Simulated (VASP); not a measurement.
# Al4Co (Cm) in VASP: notebook, part 2 of 2

VASP 6.6.1.

## 4. Single point, PBE

Input file INCAR:

```
  ALGO = Fast
  EDIFF = 1E-6
  ENCUT = 520
  GGA = PE
  ISIF = 2
  ISMEAR = 0
  LASPH = T
  LCHARG = F
  LREAL = F
  LWAVE = F
  NBANDS = 18
  NELM = 60
  PREC = Accurate
  SIGMA = 0.1
```

Input file KPOINTS:

```
k-points
0
Gamma
  10 10 10
```

Input file POSCAR:

```
Al4Co
1.0
    2.8963321238     -3.3990079764     -0.0074065732
    2.8963321238      3.3990079764     -0.0074065732
   -1.0818267670      0.0000000000      4.3344762379
Al Co
4 1
Direct
    0.0330322746      0.4592718652      0.0332327766
    0.4592718652      0.0330322746      0.0332327766
    0.0328237530      0.0328237530      0.4594243783
    0.5544241585      0.5544241585      0.5546303451
    0.9192378343      0.9192378343      0.9194957586
```

Potentials or basis: VASP PAW PBE potentials, release 64 (Al, Co).

Started as:

```console
$ cat potpaw_PBE.64/Al/POTCAR potpaw_PBE.64/Co/POTCAR > POTCAR
$ mpirun -np 1 vasp_std > vasp.out
```

OUTCAR:

```text
EDIFF = 1E-6
   ENCUT = 520
   GGA = PE
   ISIF = 2
   ISMEAR = 0
   LASPH = T
   LREAL = F
   NELM = 60
   PREC = Accurate

 ion  position               nearest neighbor table
   1  0.033  0.459  0.033-   5 2.31   5 2.34   2 2.90   3 2.90   4 2.91   3 2.94   2 2.94   2 2.94
                             3 2.94   4 2.95
   2  0.459  0.033  0.033-   5 2.31   5 2.34   1 2.90   3 2.90   4 2.91   3 2.94   1 2.94   1 2.94
                             3 2.94   4 2.95
   3  0.033  0.033  0.459-   5 2.31   5 2.34   1 2.90   2 2.90   4 2.90   1 2.94   2 2.94   2 2.94
[... 716 lines left out ...]
  -------------------------------------------------------------------------------------
  Total       -0.0291383     -0.0118499     -0.0488524      0.0000000      0.0000000     -0.0110724
  in kB       -0.5473758     -0.2226055     -0.9177117      0.0000000      0.0000000     -0.2079989
  external PRESSURE =      -0.5625643 kB  Pullay stress =       0.0000000 kB

 VOLUME and BASIS-vectors are now :
 -----------------------------------------------------------------------------
  energy-cutoff  :      520.00
  volume of cell :       85.29
      direct lattice vectors                 reciprocal lattice vectors
     2.896332124 -3.399007976 -0.007406573     0.172742388 -0.147101744  0.043114169
     2.896332124  3.399007976 -0.007406573     0.172742388  0.147101744  0.043114169
    -1.081826767  0.000000000  4.334476238     0.000590350  0.000000000  0.230855725

 POSITION                                       TOTAL-FORCE (eV/Angst)
 -----------------------------------------------------------------------------------
      1.38992      1.44879      0.14040         0.002567      0.006682     -0.003147
      1.38992     -1.44879      0.14040         0.002567     -0.006682     -0.003147
     -0.30688      0.00000      1.99088        -0.003588      0.000000      0.008853
      2.61158      0.00000      2.39582         0.001535      0.000000      0.003727
      4.33010      0.00000      3.97192        -0.003080      0.000000     -0.006285
 -----------------------------------------------------------------------------------
    total drift:                               -0.000190     -0.000000     -0.000216

  FREE ENERGIE OF THE ION-ELECTRON SYSTEM (eV)
  ---------------------------------------------------
  free  energy   TOTEN  =       -22.4849886440 eV

  energy  without entropy=      -22.4749817905  energy(sigma->0) =      -22.47998522
```

OSZICAR:

```text
N       E                     dE             d eps       ncg     rms          rms(c)
DAV:   1     0.614476721858E+02    0.61448E+02   -0.72558E+03 10160   0.976E+02
DAV:   2    -0.201198543104E+02   -0.81568E+02   -0.76142E+02 10254   0.186E+02
DAV:   3    -0.237207695297E+02   -0.36009E+01   -0.35324E+01 13540   0.455E+01
DAV:   4    -0.237821379708E+02   -0.61368E-01   -0.61237E-01 12606   0.532E+00
DAV:   5    -0.237840355663E+02   -0.18976E-02   -0.18975E-02 12960   0.107E+00    0.879E+00
RMM:   6    -0.239734843553E+02   -0.18945E+00   -0.78781E+00 10903   0.308E+01    0.860E+00
RMM:   7    -0.227157886485E+02    0.12577E+01   -0.31744E+00 10242   0.201E+01    0.515E+00
RMM:   8    -0.224854789830E+02    0.23031E+00   -0.77537E-01 10945   0.983E+00    0.118E+00
RMM:   9    -0.224929870998E+02   -0.75081E-02   -0.15136E-01 11666   0.303E+00    0.963E-01
RMM:  10    -0.224841652319E+02    0.88219E-02   -0.26617E-02 11828   0.165E+00    0.108E-01
RMM:  11    -0.224848216194E+02   -0.65639E-03   -0.76681E-03 13898   0.612E-01    0.994E-02
RMM:  12    -0.224849752124E+02   -0.15359E-03   -0.15099E-03 13347   0.303E-01    0.851E-02
RMM:  13    -0.224850837901E+02   -0.10858E-03   -0.98848E-04 11709   0.314E-01    0.116E-01
RMM:  14    -0.224849719475E+02    0.11184E-03   -0.32770E-04 12185   0.194E-01    0.116E-02
RMM:  15    -0.224849862220E+02   -0.14274E-04   -0.15919E-04 13395   0.648E-02    0.862E-03
RMM:  16    -0.224849882851E+02   -0.20631E-05   -0.21827E-05 11007   0.305E-02    0.746E-03
RMM:  17    -0.224849886440E+02   -0.35888E-06   -0.36392E-06  8157   0.109E-02
   1 F= -.22484989E+02 E0= -.22479985E+02  d E =-.100069E-01
```

stdout:

```text
POSCAR found type information on POSCAR AlCo
 POSCAR found :  2 types and       5 ions
 scaLAPACK will be used
 LDA part: xc-table for (Slater+PW92), standard interpolation
 POSCAR, INCAR and KPOINTS ok, starting setup
 FFT: planning ... GRIDC
 FFT: planning ... GRID_SOFT
 FFT: planning ... GRID
 WAVECAR not read
 entering main loop
```

Run time: 2.8 min. Hardware: 1 thread of Intel Xeon 6975P-C (Granite Rapids), shared host; peak memory 0.51 GiB.

What came out:

| Quantity | Value |
| --- | --- |
| Free energy | -22.4850 eV |
| Pressure | -0.1 GPa |
| Largest force | 0.010 eV/Å |
| Band gap on the k mesh | zero (an odd number of electrons rules out a gap without spin polarisation) |

Forces in eV/Å, atoms in the order of the input:
```
Al   0.003  0.007 -0.003
Al   0.003 -0.007 -0.003
Al  -0.004  0.000  0.009
Al   0.002  0.000  0.004
Co  -0.003  0.000 -0.006
```

Levels at points of the mesh, in eV from the Fermi level:
| k point | band 8 | band 9 | band 10 | band 11 | band 12 | band 13 |
| --- | --- | --- | --- | --- | --- | --- |
| (0.00, 0.00, 0.00) | -1.71 | -1.42 | -1.42 | 0.53 | 0.54 | 1.57 |
| (0.50, 0.00, 0.00) | -1.73 | -1.21 | -0.19 | 0.31 | 0.50 | 1.25 |
| (0.50, 0.50, 0.00) | -2.03 | -1.48 | -0.73 | 0.34 | 0.90 | 1.19 |
| (0.00, 0.00, 0.50) | -1.73 | -1.21 | -0.19 | 0.31 | 0.50 | 1.25 |
| (0.50, 0.00, 0.50) | -2.03 | -1.48 | -0.73 | 0.34 | 0.91 | 1.20 |
| (0.50, 0.50, 0.50) | -2.04 | -2.04 | -1.99 | -0.68 | -0.67 | 0.29 |

Caveat: the run has no spin polarisation. Spin polarisation is off, so any magnetic state and its effect on volume and gap are missing.
